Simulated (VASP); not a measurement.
A run of VASP 6.6.1:

POSCAR

```
BeTe
1.0
    0.0000000000      2.8243275181      2.8243275181
    2.8243275181      0.0000000000      2.8243275181
    2.8243275181      2.8243275181      0.0000000000
Te Be
1 1
Direct
    0.7500000000      0.7500000000      0.7500000000
    0.0000000000      0.0000000000      0.0000000000
```

File INCAR.step1:

```
PREC = Accurate
ENCUT = 520
EDIFF = 1E-5
ISMEAR = -1
SIGMA = 0.05
LREAL = False
LASPH = True
NELM = 80
ALGO = Normal
ISIF = 2
LWAVE = True
LCHARG = False
NBANDS = 11
GGA = PE
```

File INCAR.step2:

```
PREC = Accurate
ENCUT = 520
EDIFF = 1E-7
ISMEAR = -1
SIGMA = 0.05
LREAL = False
LASPH = True
NELM = 80
ALGO = Normal
ISIF = 2
LWAVE = False
LCHARG = False
GGA = PE
LHFCALC = True
HFSCREEN = 0.2079
PRECFOCK = Normal
NBANDS = 11
ISTART = 1
```

Contents of KPOINTS:

```
regular mesh
0
Gamma
  6 6 6
```

Potentials or basis: VASP PAW PBE potentials, release 64 (Te, Be).

Launch:

```console
$ cat potpaw_PBE.64/Te/POTCAR potpaw_PBE.64/Be/POTCAR > POTCAR
$ cp INCAR.step1 INCAR
$ mpirun -np 1 vasp_std > vasp.out
$ cp INCAR.step2 INCAR
$ mpirun -np 1 vasp_std > vasp.out
```

Hardware: 1 thread of Intel(R) Xeon(R) Platinum 8275CL CPU @ 3.00GHz (Skylake/Cascade Lake), on a shared host.

Q: Estimate the wall time of this run.

A: Wall time 21 min on 1 thread of Intel(R) Xeon(R) Platinum 8275CL CPU @ 3.00GHz (Skylake/Cascade Lake) (shared host), peak memory 0.3 GiB. Counts: k points 16.
